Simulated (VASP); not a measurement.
# Al2Cu in VASP: a series of runs, part 2 of 2

VASP 6.6.1.

## (4) Relaxation of cell and atoms, PBEsol

This run uses another cell than the first one, of 16.90 Å³/atom.

Contents of INCAR:

```
SYSTEM = Al2Cu
PREC = Accurate
ENCUT = 600
EDIFF = 1E-7
ISMEAR = 0
SIGMA = 0.1
LREAL = .False.
LASPH = .True.
NELM = 100
ALGO = Normal
ISIF = 3
LWAVE = .False.
LCHARG = .False.
GGA = PS
IBRION = 2
NSW = 90
EDIFFG = -0.04
ISYM = 0
```

Contents of KPOINTS:

```
Automatic mesh
0
Gamma
  3 2 3
  0 0.5 0
```

Contents of POSCAR:

```
Al2Cu
1.0
    5.4979070000      0.4670700000     -0.1861220000
    0.4670700000      5.8301290000      0.0327280000
   -0.1861220000      0.0327280000      4.7843190000
Al Cu
6 3
Direct
    0.3508193576      0.1730176316      0.5423989302
    0.1206323635      0.5808399827      0.3747010817
    0.7563854503      0.3800100444      0.6246590858
    0.3066874015      0.7859949106      0.7704793966
    0.1432370106      0.2459227528      0.9694010851
    0.5194848594      0.9741099492      0.1384246553
    0.5574607996      0.4499956208      0.1022121428
    0.9569292183      0.0113330427      0.3330323777
    0.7880927538      0.8011414488      0.7580792952
```

Run with:

```sh
$ cat potpaw_PBE.64/Al/POTCAR potpaw_PBE.64/Cu/POTCAR > POTCAR
$ mpirun -np 1 vasp_std > vasp.out
```

It took 37 min on 1 thread of AMD EPYC 9R45 (Zen 5), shared host; peak memory 0.29 GiB.

Results (log left out):

```yaml
Free_energy: -38.5333 eV
Relaxed_volume: 14.69 Å³/atom
Relaxed_cell: a = 4.797 Å, b = 6.634 Å, c = 4.782 Å, α = 69.23°, β = 79.18°, γ = 68.61°
Space_group_after_relaxing_to_0.1_Å: P1 (No. 1)
Energy_gained_by_relaxing: 498.4 meV/atom
Ionic_steps: 85
Pressure_after_relaxing: 0.1 GPa
Largest_force_after_relaxing: 0.034 eV/Å
Band_gap_on_the_k_mesh: zero (an odd number of electrons rules out a gap without spin polarisation)
```

Forces in eV/Å, atoms in the order of the input:
```
Al  -0.012 -0.004  0.008
Al  -0.003 -0.015 -0.015
Al  -0.023 -0.020  0.016
Al  -0.026  0.008 -0.002
Al   0.017 -0.009 -0.017
Al   0.007 -0.002  0.006
Cu   0.021  0.018  0.001
Cu   0.003  0.018  0.002
Cu   0.015  0.006  0.002
```

The path:
```tsv
step	energy change (eV)	largest force (eV/Å)	pressure (GPa)	volume (Å³)
1	0.0000	2.4584	-1.37	152.10
4	-2.1793	1.7908	0.54	141.30
7	-3.0903	0.7015	-2.86	144.27
10	-3.3732	1.3699	-0.13	139.06
13	-3.7188	0.7082	1.88	134.27
16	-3.9106	0.3441	0.03	135.75
19	-3.9717	0.3631	0.20	135.19
22	-4.0411	0.2812	0.72	134.32
25	-4.0554	0.2476	1.34	133.61
28	-4.0784	0.1651	-0.59	136.05
31	-4.0954	0.1315	0.12	135.03
34	-4.1073	0.1502	-0.31	135.42
37	-4.1621	0.3262	0.92	133.46
40	-4.1766	0.4629	1.69	132.39
43	-4.1859	0.5522	1.75	132.21
46	-4.2294	0.4432	0.24	133.97
49	-4.2949	0.2622	-0.47	134.55
52	-4.3534	0.3909	0.25	132.98
55	-4.4005	0.1871	-0.41	133.40
58	-4.4253	0.1614	0.01	132.57
61	-4.4405	0.1461	0.20	132.06
64	-4.4499	0.0895	0.01	132.20
67	-4.4561	0.0919	0.01	132.26
70	-4.4621	0.0768	0.02	132.17
73	-4.4679	0.1252	0.63	131.35
76	-4.4766	0.1314	-0.03	132.22
79	-4.4813	0.0735	0.04	132.14
82	-4.4836	0.0566	0.01	132.22
85	-4.4854	0.0344	0.09	132.17
```

Final structure:
```
Al Cu
1.0
     4.68364    0.96781    0.36672
     1.05877    6.45990    1.07502
     0.36667    0.90198    4.68148
Al Cu
6 3
Direct
  0.43594 0.14631 0.55465
  0.16262 0.61441 0.39783
  0.79420 0.34453 0.64182
  0.13466 0.85083 0.79299
  0.16211 0.36563 0.01007
  0.55025 0.86264 0.16556
  0.60261 0.44136 0.12470
  0.93982 0.03557 0.22765
  0.71752 0.74108 0.69812
```

Levels at points of the mesh, in eV from the Fermi level:
| k point | band 23 | band 24 | band 25 | band 26 | band 27 | band 28 |
| --- | --- | --- | --- | --- | --- | --- |
| (0.00, 0.25, 0.00) | -2.11 | -1.77 | -1.10 | -0.78 | -0.29 | 1.17 |

Caveat: the k points lie up to 0.54 Å⁻¹ apart in the final cell, too coarse for converged energies and pressures of a metal; the PAW data sets were made with another functional, which shifts forces and pressure a little.

## (5) Single point, PBEsol

This run uses another cell than the first one, of 14.63 Å³/atom.

Contents of INCAR:

```
SYSTEM = Al2Cu
  PREC = Accurate
  ENCUT = 520
  EDIFF = 1E-6
  ISMEAR = 0
  SIGMA = 0.1
  LREAL = .False.
  LASPH = .True.
  NELM = 100
  ALGO = Normal
  ISIF = 2
  LWAVE = .False.
  LCHARG = .False.
  GGA = PS
  NBANDS = 36
  ISYM = 0
```

Contents of KPOINTS:

```
regular mesh
0
Gamma
  5 4 5
  0 0 0
```

Contents of POSCAR:

```
Al2Cu
1.0
    4.8325597829      0.9353749036      0.0738622025
    0.9407833722      6.0839669548      0.8158056726
    0.0311501503      0.6525567488      4.7043392553
Al Cu
6 3
Direct
    0.4117387589      0.1444173618      0.5173072855
    0.2469779100      0.6064760641      0.4833434943
    0.8181652619      0.3682296483      0.5310601829
    0.1021603410      0.8842161785      0.8747140644
    0.1028804337      0.3464669619      0.0035463081
    0.6071960402      0.8417466809      0.1475216744
    0.5418887836      0.4520636755      0.0444710750
    0.9338256492      0.0266145905      0.3257929591
    0.7348960361      0.7321342220      0.6856310066
```

Run with:

```sh
$ cat potpaw_PBE.64/Al/POTCAR potpaw_PBE.64/Cu/POTCAR > POTCAR
$ mpirun -np 1 vasp_std > vasp.out
```

It took 2.9 min on 1 thread of AMD EPYC 9R45 (Zen 5), shared host; peak memory 0.31 GiB.

Results (log left out):

```yaml
Free_energy: -37.9917 eV
Pressure: 0.3 GPa
Largest_force: 0.028 eV/Å
Band_gap_on_the_k_mesh: zero (an odd number of electrons rules out a gap without spin polarisation)
```

Forces on the atoms (eV/Å):
```
Al   0.005 -0.006  0.013
Al  -0.008 -0.010 -0.025
Al  -0.024  0.000  0.011
Al   0.005  0.002  0.004
Al   0.015 -0.013  0.001
Al  -0.015  0.001  0.003
Cu  -0.004 -0.005 -0.010
Cu   0.006  0.023 -0.005
Cu   0.019  0.007  0.007
```

Stress tensor (GPa, compression positive):
```
 0.23 -0.02 -0.02
-0.02  0.38  0.01
-0.02  0.01  0.21
```

Levels at points of the mesh, in eV from the Fermi level:
| k point | band 22 | band 23 | band 24 | band 25 | band 26 | band 27 | band 28 | band 29 | band 30 | band 31 |
| --- | --- | --- | --- | --- | --- | --- | --- | --- | --- | --- |
| (0.00, 0.00, 0.00) | -2.92 | -2.73 | -2.26 | -1.56 | -1.23 | 1.46 | 1.72 | 2.13 | 2.85 | 3.41 |
| (0.00, 0.50, 0.00) | -2.01 | -1.48 | -0.82 | -0.58 | -0.26 | 0.57 | 0.78 | 0.83 | 1.75 | 2.00 |

Caveat: the PAW data sets were made with another functional, which shifts forces and pressure a little.

## (6) Relaxation of cell and atoms, PBEsol

This run uses another cell than the first one, of 19.56 Å³/atom.

Contents of INCAR:

```
PREC = Accurate ; ENCUT = 600
EDIFF = 1E-6 ; ISMEAR = 0
SIGMA = 0.1 ; LREAL = F
LASPH = T ; NELM = 80
ALGO = Normal ; ISIF = 3
LWAVE = F ; LCHARG = F
GGA = PS ; IBRION = 2
NSW = 90 ; EDIFFG = -0.04
ISYM = 0
```

Contents of KPOINTS:

```
Automatic mesh
0
Gamma
  2 3 3
  0.5 0 0
```

Contents of POSCAR:

```
Al2Cu
1.0
    5.9244730000      0.1140340000      0.2812530000
    0.1140340000      5.5760740000     -0.1629410000
    0.2812530000     -0.1629410000      5.3493240000
Al Cu
6 3
Direct
    0.3960639120      0.4557499087      0.5207319060
    0.2211322614      0.9387389338      0.4364146231
    0.8035643259      0.2360460042      0.0361068193
    0.5417646256      0.9186331457      0.1142867614
    0.8593921068      0.6396796643      0.2771116980
    0.1071491188      0.8853531740      0.9534164418
    0.3287500200      0.3994514919      0.0315974759
    0.7807253804      0.6941835845      0.7509647626
    0.7385061386      0.1031756783      0.5198892767
```

Potentials or basis: VASP PAW PBE potentials, release 64 (Al, Cu).

Run with:

```sh
$ cat potpaw_PBE.64/Al/POTCAR potpaw_PBE.64/Cu/POTCAR > POTCAR
$ mpirun -np 1 vasp_std > vasp.out
```

Wall time 33 min (1 thread of AMD EPYC 9R45 (Zen 5), shared host); peak memory 0.34 GiB.

It converged, with:

```
Free energy                           : -38.2680 eV
Relaxed volume                        : 14.99 Å³/atom
Relaxed cell                          : a = 6.394 Å, b = 4.657 Å, c = 4.791 Å, α = 102.18°, β = 90.82°, γ = 75.56°
Space group after relaxing (to 0.1 Å) : P1 (No. 1)
Energy gained by relaxing             : 582.6 meV/atom
Ionic steps                           : 70
Pressure after relaxing               : 0.0 GPa
Largest force after relaxing          : 0.036 eV/Å
Band gap on the k mesh                : zero (an odd number of electrons rules out a gap without spin polarisation)
```

Forces on the atoms (eV/Å):
```
Al  -0.025  0.007  0.006
Al  -0.004  0.024  0.013
Al   0.005  0.000 -0.001
Al   0.003 -0.013 -0.010
Al  -0.013 -0.018 -0.023
Al   0.011 -0.002  0.014
Cu   0.007  0.007  0.034
Cu   0.007  0.004 -0.012
Cu   0.010 -0.008 -0.023
```

Stress tensor (GPa, compression positive):
```
-0.02 -0.02 -0.04
-0.02  0.04  0.05
-0.04  0.05 -0.02
```

Step by step:
| step | energy change (eV) | largest force (eV/Å) | pressure (GPa) | volume (Å³) |
| --- | --- | --- | --- | --- |
| 1 | 0.0000 | 1.4602 | -6.64 | 176.04 |
| 3 | -1.1889 | 1.2083 | 2.28 | 149.06 |
| 5 | -2.0130 | 1.7989 | 1.74 | 146.17 |
| 7 | -2.4655 | 2.3538 | -2.29 | 152.03 |
| 9 | -2.9534 | 0.9266 | -1.84 | 148.91 |
| 11 | -3.6184 | 1.1012 | -0.01 | 142.94 |
| 13 | -4.1647 | 0.7743 | -0.45 | 140.95 |
| 15 | -4.2570 | 0.7725 | -0.98 | 141.51 |
| 17 | -4.4931 | 1.2846 | 2.47 | 135.53 |
| 19 | -4.6297 | 0.9761 | 0.62 | 137.36 |
| 21 | -4.7535 | 0.6156 | -0.58 | 138.29 |
| 23 | -4.8896 | 0.3688 | 0.52 | 136.31 |
| 25 | -4.9534 | 0.2973 | -0.13 | 136.30 |
| 27 | -5.0027 | 0.2673 | -0.14 | 135.87 |
| 29 | -5.0342 | 0.1559 | -0.17 | 135.46 |
| 31 | -5.0468 | 0.1343 | 0.26 | 134.81 |
| 33 | -5.0556 | 0.1328 | -0.18 | 135.39 |
| 35 | -5.0626 | 0.1358 | 0.16 | 134.91 |
| 37 | -5.0688 | 0.1222 | -0.03 | 135.02 |
| 39 | -5.0750 | 0.1491 | -0.10 | 135.10 |
| 41 | -5.0872 | 0.1129 | -0.12 | 135.07 |
| 43 | -5.0923 | 0.1260 | -0.33 | 135.42 |
| 45 | -5.1006 | 0.1503 | 0.14 | 134.81 |
| 47 | -5.1158 | 0.1721 | 0.59 | 134.28 |
| 49 | -5.1632 | 0.3114 | -0.51 | 135.59 |
| 51 | -5.1661 | 0.3416 | -0.54 | 135.81 |
| 53 | -5.1761 | 0.3795 | -0.54 | 135.82 |
| 55 | -5.2003 | 0.2502 | 0.14 | 134.71 |
| 57 | -5.2059 | 0.1741 | 0.81 | 133.90 |
| 59 | -5.2237 | 0.1951 | -0.60 | 135.62 |
| 61 | -5.2343 | 0.1183 | 0.38 | 134.49 |
| 63 | -5.2395 | 0.0971 | -0.18 | 135.17 |
| 65 | -5.2414 | 0.0527 | 0.07 | 134.91 |
| 67 | -5.2419 | 0.0491 | 0.17 | 134.74 |
| 69 | -5.2429 | 0.0479 | -0.13 | 135.11 |
| 70 | -5.2437 | 0.0357 | 0.00 | 134.92 |

Final structure:
```yaml
crystal:
  lattice:
    - [6.35015, 0.74298, -0.03466]
    - [0.62974, 4.58907, -0.47839]
    - [0.01943, -0.53175, 4.76142]
  atoms:
    - { symbol: Al, position: [0.44155, 0.53939, 0.56278] }
    - { symbol: Al, position: [0.17957, 0.17037, 0.56732] }
    - { symbol: Al, position: [0.68757, 0.20132, 0.90761] }
    - { symbol: Al, position: [0.51322, 0.84824, 0.16514] }
    - { symbol: Al, position: [0.93035, 0.53535, 0.24833] }
    - { symbol: Al, position: [0.10332, 0.88230, 0.97492] }
    - { symbol: Cu, position: [0.30519, 0.36191, 0.06076] }
    - { symbol: Cu, position: [0.80129, 0.62869, 0.74458] }
    - { symbol: Cu, position: [0.81499, 0.10345, 0.40909] }
```

Levels at points of the mesh, in eV from the Fermi level:
```csv
k point,band 22,band 23,band 24,band 25,band 26,band 27,band 28,band 29
"(0.25, 0.00, 0.00)",-2.02,-1.84,-1.39,-0.91,-0.19,0.37,0.85,1.11
```

Caveat: the k points lie up to 0.51 Å⁻¹ apart in the final cell, too coarse for converged energies and pressures of a metal; the volume moved by over 15 % at a fixed basis, so the end points are rough; the PAW data sets were made with another functional, which shifts forces and pressure a little.

## (7) Overview

```csv
task,cell,k mesh,cutoff (eV),gap on the mesh (eV),pressure (GPa),relaxed volume (Å³/atom),largest force (eV/Å)
single point,"a = 6.022, b = 4.812, c = 4.653 Å, angles 81.0, 75.3, 82.6°, 9 atoms, atomic positions A",4 × 5 × 5,520,none,0.3,-,0.01
relaxation of cell and atoms,"relaxed from a = 5.682, b = 4.963, c = 5.457 Å, angles 84.3, 91.3, 83.7°, 9 atoms, atomic positions B","2 × 3 × 3, shifted",600,none,0.1,14.86,0.03
relaxation of cell and atoms,"relaxed from a = 5.521, b = 5.849, c = 4.788 Å, angles 89.5, 94.1, 80.6°, 9 atoms, atomic positions C","3 × 2 × 3, shifted",600,none,0.1,14.69,0.03
single point,"a = 4.923, b = 6.210, c = 4.749 Å, angles 74.6, 87.3, 70.3°, 9 atoms, atomic positions D",5 × 4 × 5,520,none,0.3,-,0.03
relaxation of cell and atoms,"relaxed from a = 5.932, b = 5.580, c = 5.359 Å, angles 93.4, 84.3, 87.8°, 9 atoms, atomic positions E","2 × 3 × 3, shifted",600,none,0.0,14.99,0.04
```

Alike in all rows: level PBEsol; potentials or basis VASP PAW PBE potentials, release 64 (Al, Cu); no spin polarisation; smearing gaussian 0.1 eV.

Caveats: some runs use coarse meshes; the PAW data sets were made with another functional, which shifts forces and pressure a little; the volume moved by over 15 % at a fixed basis, so the end points are rough (at least some runs).

Total energies depend on the potentials used, so only differences within one code and one set of settings carry meaning.
